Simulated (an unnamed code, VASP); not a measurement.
**One calculation of As, two programs**

```
CELL_PARAMETERS angstrom
0.00000 3.56379 3.56379
3.56379 0.00000 3.56379
3.56379 3.56379 0.00000
ATOMIC_POSITIONS crystal
As 0.62500 0.62500 0.62500
As 0.62500 0.62500 0.12500
As 0.62500 0.12500 0.62500
As 0.12500 0.62500 0.62500
```

Alike in both runs: task relaxation of cell and atoms; functional PBE; k mesh 4 × 4 × 4; occupations gaussian, width 0.1 eV; no spin polarisation.

|  | VASP | unnamed code |
| --- | --- | --- |
| version | VASP 6.6.1 | unnamed code |
| potentials or method | VASP PAW PBE potentials, release 64 (As), cutoff 600 eV | scalar-relativistic, plane waves, PAW |
| valence electrons in the cell | 20 | 60 |

```csv
,VASP,unnamed code,unnamed code less VASP
"gap on the k mesh at the Fermi level, each at its own relaxed structure (eV)",none,none,-
relaxed volume (Å³/atom),30.01,29.74,-0.269
relaxed length of the cell vector where the two differ most in proportion (Å),5.537,5.520,-0.0166
```

A gap of «none» marks a metal or a gap that the smearing closes. VASP's potentials hold 20 valence electrons a cell and the unnamed code's 60, so a difference there can come from the potentials and not from the codes.

The k mesh is coarse, so the values compare programs but aren't converged. Noted on VASP's run: the volume moved by over 15 %.

How long it took:

|  | VASP | unnamed code |
| --- | --- | --- |
| wall time | not given | 7.8 s |
| run on | 1 core | 1 thread |
| processor | Intel Xeon 8259CL | Arm Neoverse V2 |
| launch command | `mpirun -np 1 vasp_std > vasp.out` | `dft run input.yaml --threads 1 --pin off --max-ram 2048MiB --backend cpu --events-out ev --progress --plain --runs-dir out` |

Each time is that of a single run on a shared host, so it is rough. The unnamed code's time covers its whole relaxation, of 5 steps. The unnamed code was a development build.
